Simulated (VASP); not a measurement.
# ScSi17N23 (a cell with a defect) in VASP: single point with r2SCAN

Aim: the single point of ScSi17N23 (a cell with a defect) with r2SCAN.

Everything below comes from runs of VASP 6.6.1. Logs are shortened: lines on timing, memory, paths and dates and some standing lists are left out, and cuts for length are marked.

## (1) The cell of the first run

The cell holds a defect, 41 atoms: a = 7.625 Å, b = 7.625 Å, c = 8.731 Å, α = 90.00°, β = 90.00°, γ = 120.00°.

## (2) Single point, r2SCAN, collinear spin

The input, POSCAR:

```
ScSi17N23
1.0
    7.6247150000      0.0000000000      0.0000000000
   -3.8123570000      6.6031970000      0.0000000000
    0.0000000000      0.0000000000      8.7312990000
Si Sc N
17 1 23
Direct
    0.1701620000      0.7626610000      0.0846850000
    0.1773370000      0.7632270000      0.4166320000
    0.1701830000      0.7628250000      0.7488080000
    0.2279320000      0.3953370000      0.0824410000
    0.2277760000      0.3952330000      0.7510980000
    0.5906820000      0.8230880000      0.0846100000
    0.5891850000      0.8337850000      0.4167170000
    0.5905580000      0.8231580000      0.7489210000
    0.8286710000      0.2348110000      0.2522870000
    0.8285690000      0.2347540000      0.5811620000
    0.8222670000      0.2294290000      0.9167340000
    0.7630190000      0.5903030000      0.2500180000
    0.7631260000      0.5903750000      0.5834030000
    0.7656350000      0.5911890000      0.9166830000
    0.4071980000      0.1708110000      0.2477990000
    0.4071380000      0.1709380000      0.5856820000
    0.4043740000      0.1690620000      0.9167560000
    0.2756080000      0.4674960000      0.4167830000
    0.3286250000      0.6586370000      0.0935920000
    0.3284320000      0.6585790000      0.7396660000
    0.6669940000      0.3324970000      0.2468590000
    0.6669390000      0.3325560000      0.5865850000
    0.6640780000      0.3314450000      0.9167530000
    0.3345190000      0.0221220000      0.0815050000
    0.3336190000      0.0296870000      0.4167440000
    0.3347760000      0.0222480000      0.7520020000
    0.9676880000      0.2983290000      0.0818550000
    0.9619680000      0.3000840000      0.4167770000
    0.9675410000      0.2981990000      0.7516560000
    0.6992290000      0.6701270000      0.0820560000
    0.6899180000      0.6641670000      0.4167610000
    0.6988690000      0.6699270000      0.7513940000
    0.6725290000      0.9719180000      0.2467320000
    0.6723900000      0.9718650000      0.5867480000
    0.6628760000      0.9650310000      0.9167810000
    0.0254070000      0.7053030000      0.2492130000
    0.0255290000      0.7053630000      0.5842010000
    0.0279640000      0.6948620000      0.9166800000
    0.3082000000      0.3238850000      0.2347470000
    0.3076010000      0.3236100000      0.5987060000
    0.2948650000      0.3220390000      0.9167640000
```

The input, INCAR.step1:

```
SYSTEM = ScSi17N23
PREC     = Accurate       ! precision mode
ENCUT    = 580            ! plane-wave cutoff, eV
ISMEAR   = -1             ! smearing method
SIGMA    = 0.05           ! smearing width, eV
LREAL    = Auto         
LASPH    = .True.         ! aspherical terms in the spheres
NELM     = 200            ! most SCF steps
ISPIN    = 2              ! spin polarisation
MAGMOM   = 0 0 0 0 0 0 0 0 0 0 0 0 0 0 0 0 0 3 0 0 0 0 0 0 0 0 0 0 0 0 0 0 0 0 0 0 0 0 0 0 0 ! initial moments
LMAXMIX  = 4              ! l up to which the mixer works
NELECT   = 195.0        
ISYM     = 0            
NBANDS   = 127            ! bands
GGA      = PE             ! functional
ALGO     = Normal         ! electronic algorithm
EDIFF    = 1E-5           ! SCF threshold, eV
LWAVE    = .True.         ! write WAVECAR
LCHARG   = .False.        ! write CHGCAR
GGA_COMPAT= .False.
```

The input, INCAR.step2:

```
SYSTEM = ScSi17N23
PREC     = Accurate       ! precision mode
ENCUT    = 580            ! plane-wave cutoff, eV
EDIFF    = 1E-6           ! SCF threshold, eV
ISMEAR   = -1             ! smearing method
SIGMA    = 0.05           ! smearing width, eV
LREAL    = Auto         
LASPH    = .True.         ! aspherical terms in the spheres
NELM     = 200            ! most SCF steps
ALGO     = Normal         ! electronic algorithm
ISIF     = 2              ! what is computed and relaxed
LWAVE    = .False.        ! write WAVECAR
LCHARG   = .True.         ! write CHGCAR
ISPIN    = 2              ! spin polarisation
MAGMOM   = 0 0 0 0 0 0 0 0 0 0 0 0 0 0 0 0 0 3 0 0 0 0 0 0 0 0 0 0 0 0 0 0 0 0 0 0 0 0 0 0 0 ! initial moments
LORBIT   = 11             ! projections on sites
LMAXMIX  = 4              ! l up to which the mixer works
METAGGA  = R2SCAN         ! meta-GGA
LMIXTAU  = .True.       
LELF     = .True.         ! ELF
LVHAR    = .True.       
NELECT   = 195.0        
ISYM     = 0            
NBANDS   = 127            ! bands
ISTART   = 1            
GGA_COMPAT= .False.
```

The input, KPOINTS:

```
Automatic mesh
0
Gamma
  1 1 1
  0.25 0.25 0.25
```

Potentials or basis: VASP PAW PBE potentials, release 64 (Si, Sc_sv, N).

Launch:

```bash
$ cat potpaw_PBE.64/Si/POTCAR potpaw_PBE.64/Sc_sv/POTCAR potpaw_PBE.64/N/POTCAR > POTCAR
$ cp INCAR.step1 INCAR
$ mpirun -np 1 vasp_std > vasp.out
$ cp INCAR.step2 INCAR
$ mpirun -np 1 vasp_std > vasp.out
```

OUTCAR:

```text
SYSTEM = ScSi17N23
   PREC = Accurate
   ENCUT = 580
   EDIFF = 1E-6
   ISMEAR = -1
   LREAL = Auto
   LASPH = .True.
   NELM = 200
   ISIF = 2
   ISPIN = 2
   LORBIT = 11
   METAGGA = R2SCAN
   NELECT = 195.0
   ISYM = 0
   ISTART = 1

 ion  position               nearest neighbor table
   1  0.170  0.763  0.085-  36 1.73  24 1.73  38 1.74  19 1.75   2 2.90   3 2.93   6 3.00   4 3.05
                            14 3.06  15 3.06  12 3.06  17 3.07
   2  0.177  0.763  0.417-  25 1.77  36 1.78  37 1.78  18 2.71   1 2.90   3 2.90   7 2.91  15 3.08
                            16 3.08  12 3.11  13 3.11
   3  0.170  0.763  0.749-  37 1.73  26 1.73  38 1.74  20 1.75   2 2.90   1 2.93   8 3.00   5 3.05
                            14 3.06  16 3.06  13 3.06  17 3.07
   4  0.228  0.395  0.082-  39 1.67  41 1.72  27 1.74  19 1.76   5 2.89  18 2.96  17 3.03  15 3.04
                             9 3.04   6 3.04   1 3.05  11 3.06
   5  0.228  0.395  0.751-  40 1.66  41 1.72  29 1.74  20 1.76   4 2.89  18 2.96  17 3.03  16 3.04
                            10 3.04   8 3.05   3 3.05  11 3.06
   6  0.591  0.823  0.085-  33 1.72  30 1.74  35 1.74  19 1.75   7 2.90   8 2.93   1 3.00   4 3.04
                            12 3.05  11 3.07  14 3.07   9 3.10
   7  0.589  0.834  0.417-  33 1.75  34 1.75  31 1.80  18 2.62   6 2.90   8 2.90   2 2.91  10 3.03
                             9 3.03  12 3.13  13 3.13
   8  0.591  0.823  0.749-  34 1.72  32 1.74  35 1.74  20 1.75   7 2.90   6 2.93   3 3.00   5 3.05
                            13 3.05  11 3.06  14 3.07  10 3.10
   9  0.829  0.235  0.252-  28 1.68  21 1.73  33 1.75  27 1.75  10 2.87  11 2.93  12 2.99  15 3.00
[... 40 lines left out ...]
  40  0.308  0.324  0.599-   5 1.66  16 1.68  18 2.01
  41  0.295  0.322  0.917-   4 1.72   5 1.72  17 1.74

IMPORTANT INFORMATION: All symmetrisations will be switched off!
NOSYMM: (Re-)initialisation of all symmetry stuff for point group C_1.

----------------------------------------------------------------------------------------

                                     Primitive cell

  volume of cell :     439.5990

  direct lattice vectors                    reciprocal lattice vectors
     7.624715000  0.000000000  0.000000000     0.131152443  0.075720887  0.000000000
    -3.812357000  6.603197000  0.000000000     0.000000000  0.151441794  0.000000000
     0.000000000  0.000000000  8.731299000     0.000000000  0.000000000  0.114530495

  length of vectors
     7.624715000  7.624714848  8.731299000     0.151441791  0.151441794  0.114530495

  position of ions in fractional coordinates (direct lattice)
     0.170162000  0.762661000  0.084685000
     0.177337000  0.763227000  0.416632000
     0.170183000  0.762825000  0.748808000
     0.227932000  0.395337000  0.082441000
     0.227776000  0.395233000  0.751098000
     0.590682000  0.823088000  0.084610000
[... 33 lines left out ...]
     0.307601000  0.323610000  0.598706000
     0.294865000  0.322039000  0.916764000

  ion indices of the primitive-cell ions
   primitive index   ion index
                 1           1
                 2           2
                 3           3
                 4           4
                 5           5
                 6           6
[... 33 lines left out ...]
                40          40
                41          41

----------------------------------------------------------------------------------------

 KPOINTS: Automatic mesh

Automatic generation of k-mesh.
 Grid dimensions read from file:
 generate k-points for:    1    1    1

 Generating k-lattice:

  Cartesian coordinates                     Fractional coordinates (reciprocal lattice)
     0.131152443  0.075720887  0.000000000     1.000000000 -0.000000000  0.000000000
     0.000000000  0.151441794  0.000000000     0.000000000  1.000000000  0.000000000
     0.000000000  0.000000000  0.114530495     0.000000000  0.000000000  1.000000000

  Length of vectors
     0.151441791  0.151441794  0.114530495
[... 36 lines left out ...]
   LREAL  =      T    real-space projection
   EDIFFG = 0.1E-04   stopping-criterion for IOM
   NSW    =      0    number of steps for IOM
   IBRION =     -1    ionic relax: 0-MD 1-quasi-New 2-CG
   NFREE  =      0    steps in history (QN), initial steepest desc. (CG)
   ISIF   =      2    stress and relaxation
   ISYM   =      0    0-nonsym 1-usesym 2-fastsym
   POTIM  = 0.5000    time-step for ionic-motion
   TEBEG  =    0.0;   TEEND  =   0.0 temperature during run
   PSTRESS=    0.0 pullay stress
   NELECT =     195.0000    total number of electrons
   NUPDOWN=      -1.0000    fix difference up-down
   EMIN   =  10.00;   EMAX   =-10.00  energy-range for DOS
   EFERMI =   0.00;   METHOD = LEGACY
   ISMEAR =    -1;   SIGMA  =   0.05  broadening in eV -4-tet -1-fermi 0-gaus
   EFERMI_NEDOS =   21; number of points for ismear=-14 and -15
   IALGO  =     38    algorithm
   IMIX   =      4    mixing-type and parameters
     AMIX     =   0.40;   BMIX     =  1.00
     AMIX_MAG =   1.60;   BMIX_MAG =  1.00
  volume/ion in A,a.u.               =      10.72        72.36
  Fermi-wavevector in a.u.,A,eV,Ry     =   1.248535  2.359389 21.209308  1.558840
  Thomas-Fermi vector in A             =   2.382617
   LORBIT       =     11    0 simple, 1 ext, 2 COOP (PROOUT), +10 PAW based schemes
   METAGGA = R2SCAN    functional components
   LHFCALC =     F    Hartree Fock is set to
   AEXX    =    0.0000 exact exchange contribution
   IVDW    =     0    specifies the selected vdW correction
   LEPSILON=     F    determine dielectric tensor
   LRPA    =     F    only Hartree local field effects (RPA)
 spin polarized calculation
  energy-cutoff  :      580.00
  volume of cell :      439.60
 maximum number of plane-waves:     13965
   NGX = 29   NGY = 29   NGZ = 35

 number of electron     194.9999994 magnetization       0.9999907

 Free energy of the ion-electron system (eV)
  ---------------------------------------------------
  ext. energy  EPLUGINS =         0.00000000
  ---------------------------------------------------
  free energy    TOTEN  =      -414.05625796 eV

  energy without entropy =     -414.05625286  energy(sigma->0) =     -414.05625541

 E-fermi :   8.6783     XC(G=0): -11.3478

 val. band max:        8.0619339155   @ k =   0.2500   0.5000   0.2500
 cond. band min:       9.2878545505   @ k =   0.2500   0.2500   0.2500
 fundamental gap:      1.2259206350
 Fermi energy:         8.6782936623

 spin component 1

 k-point     1 :       0.2500    0.2500    0.2500
  band No.  band energies     occupation
      1     -42.8600      1.00000
      2     -20.8134      1.00000
      3     -20.7008      1.00000
      4     -20.6034      1.00000
      5     -12.3397      1.00000
      6     -11.9021      1.00000
[... 661 lines left out ...]
    108      12.4072      0.00000
    109      12.5117      0.00000
 Fermi energy:         8.6782936623

 spin component 2

 k-point     1 :       0.2500    0.2500    0.2500
  band No.  band energies     occupation
      1     -42.6508      1.00000
      2     -20.7478      1.00000
      3     -20.4021      1.00000
      4     -20.3083      1.00000
      5     -12.3285      1.00000
      6     -11.8911      1.00000
[... 661 lines left out ...]
    108      12.4374      0.00000
    109      12.5713      0.00000
 [bands above 109 left out]

------------------------ aborting loop because EDIFF is reached ----------------------------------------

  FORCE on cell =-STRESS in cart. coord.  units (eV):
  Direction    XX          YY          ZZ          XY          YZ          ZX
  --------------------------------------------------------------------------------------
  -------------------------------------------------------------------------------------
  Total       17.6967754     14.9679831     13.7163050     -1.6712736     -0.0465553     -0.0165685
  in kB       64.4982588     54.5528112     49.9909035     -6.0911794     -0.1696769     -0.0603861
  external PRESSURE =      56.3473245 kB  Pullay stress =       0.0000000 kB

 VOLUME and BASIS-vectors are now :
 -----------------------------------------------------------------------------
  energy-cutoff  :      580.00
  volume of cell :      439.60
      direct lattice vectors                 reciprocal lattice vectors
     7.624715000  0.000000000  0.000000000     0.131152443  0.075720887  0.000000000
    -3.812357000  6.603197000  0.000000000     0.000000000  0.151441794  0.000000000
     0.000000000  0.000000000  8.731299000     0.000000000  0.000000000  0.114530495

 POSITION                                       TOTAL-FORCE (eV/Angst)
 -----------------------------------------------------------------------------------
     -1.61010      5.03600      0.73941        -0.001275      0.245312      0.023364
     -1.55755      5.03974      3.63774        -0.249871      0.322391      0.017660
     -1.61056      5.03708      6.53807         0.005989      0.237706     -0.047792
      0.23075      2.61049      0.71982         0.154680     -0.098428      0.072821
      0.22996      2.60980      6.55806         0.144727     -0.083086     -0.075360
      1.36588      5.43501      0.73876         0.060499      0.006944     -0.032507
[... 33 lines left out ...]
      1.11165      2.13686      5.22748         0.124504     -0.202147      0.402026
      1.02053      2.12649      8.00454        -0.092219      0.062661     -0.004916
 -----------------------------------------------------------------------------------
    total drift:                                0.016607     -0.005144     -0.006683

  FREE ENERGIE OF THE ION-ELECTRON SYSTEM (eV)
  ---------------------------------------------------
  free  energy   TOTEN  =      -414.0562579592 eV

  energy  without entropy=     -414.0562528647  energy(sigma->0) =     -414.05625541

 total charge

# of ion       s       p       d       tot
------------------------------------------
    1        0.668   0.981   0.000   1.649
    2        0.714   0.919   0.000   1.633
    3        0.668   0.981   0.000   1.649
    4        0.675   1.016   0.000   1.691
    5        0.675   1.016   0.000   1.691
    6        0.667   0.979   0.000   1.647
[... 33 lines left out ...]
   40        1.248   2.757   0.000   4.005
   41        1.235   2.779   0.000   4.013
--------------------------------------------------
tot         42.105  86.271   1.292 129.669

 magnetization (x)

# of ion       s       p       d       tot
------------------------------------------
    1        0.000   0.001   0.000   0.001
    2        0.050   0.072   0.000   0.121
    3        0.000   0.001   0.000   0.001
    4        0.000   0.000   0.000   0.001
    5        0.000   0.000   0.000   0.001
    6        0.000   0.000   0.000   0.000
[... 33 lines left out ...]
   40       -0.000  -0.001   0.000  -0.001
   41        0.000   0.000   0.000   0.000
--------------------------------------------------
tot          0.137   0.314   0.209   0.660
```

It took 85 min on 1 thread of Intel Xeon 8259CL, shared host; peak memory 1.2 GiB.

Results:

```yaml
Free_energy: -414.0563 eV
Largest_force: 0.476 eV/Å
Net_moment: 1.00 μB per cell
Site_moments: Si +0.00, +0.12 (each value once); Sc +0.23; N -0.00, +0.00, +0.02, +0.05, +0.01, +0.03 (each value once) μB
Valence_electrons_inside_the_program's_atomic_spheres: Si 1.65, 1.63, 1.69, 1.66, 1.67, 1.64 (each value once); Sc 9.80; N 3.97, 4.02, 4.01, 3.99, 3.96, 3.95, 3.98, 4.00 (each value once)
```

Forces in eV/Å, atoms in the order of the input:
```
Si  -0.001  0.245  0.023
Si  -0.250  0.322  0.018
Si   0.006  0.238 -0.048
Si   0.155 -0.098  0.073
Si   0.145 -0.083 -0.075
Si   0.060  0.007 -0.033
Si   0.249  0.245  0.003
Si   0.057 -0.016  0.022
Si  -0.018 -0.143  0.071
Si  -0.023 -0.143 -0.060
Si  -0.017 -0.180  0.010
Si   0.019  0.051 -0.003
Si   0.009  0.057  0.019
Si  -0.047  0.033  0.002
Si  -0.132  0.080 -0.010
Si  -0.136  0.071  0.008
Si  -0.018 -0.011  0.008
Sc  -0.038  0.258 -0.010
N   -0.019  0.055 -0.048
N    0.000  0.061  0.066
N    0.028 -0.009  0.019
N    0.029 -0.010 -0.017
N    0.009 -0.023  0.002
N   -0.074 -0.105  0.007
N   -0.024 -0.046  0.000
N   -0.087 -0.113 -0.014
N   -0.104 -0.062 -0.033
N   -0.394 -0.267 -0.011
N   -0.103 -0.059  0.026
N    0.037 -0.047  0.017
N    0.167 -0.096 -0.010
N    0.058 -0.040 -0.024
N   -0.008  0.008  0.143
N   -0.006  0.016 -0.145
N    0.056  0.064 -0.002
N    0.105  0.013 -0.158
N    0.090  0.014  0.159
N    0.109  0.033  0.011
N    0.076 -0.181 -0.400
N    0.125 -0.202  0.402
N   -0.092  0.063 -0.005
```

Caveat: the cell carries a net charge on a neutralising background, which shifts energy and pressure; the cell is charged against a uniform background, so pressure and absolute levels hang on convention; the PAW data sets were made with another functional, which shifts forces and pressure a little.
